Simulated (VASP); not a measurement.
**WSe2: single point with PBEsol**

System: WSe2, a slab with vacuum.

```
Se W
1.0
     3.27022    0.00000    0.00000
    -1.63511    2.83210    0.00000
     0.00000    0.00000   25.71206
Se W
2 1
Direct
  0.66667 0.33333 0.57151
  0.66667 0.33333 0.70221
  0.00000 0.00000 0.63710
```

```json
{"Program": "VASP 6.6.1", "Task": "single point", "Functional": "PBEsol", "Potentials or basis": "VASP PAW PBE potentials, release 64 (Se, W_sv)", "Cutoff": "400 eV", "k mesh": "12 × 12 × 1", "Occupations": "gaussian, width 0.04 eV", "Spin": "no spin polarisation"}
```

The largest force is 0.178 eV/Å. The band gap on the k mesh is 1.66 eV (least direct gap 1.71 eV).

Forces on the atoms (eV/Å):
```
Se   0.000  0.000  0.162
Se   0.000  0.000  0.016
W    0.000  0.000 -0.178
```

Levels at points of the mesh, in eV from the valence-band top:
```
           k point  band 10  band 11  band 12  band 13  band 14  band 15  band 16  band 17
(0.00, 0.00, 0.00)    -2.27    -1.15    -1.15    -0.44     3.05     3.05     3.23     3.23
(0.50, 0.00, 0.00)    -2.98    -2.21    -1.03    -0.83     2.53     2.84     3.74     4.44
```

Run time: 95 s on 1 thread of Intel(R) Xeon(R) Processor (Emerald Rapids), on a shared host, peak memory 0.32 GiB.

Caveat: the PAW data sets were made with another functional, which shifts forces and pressure a little; spin-orbit coupling is left out, which moves the levels of the heavy elements.
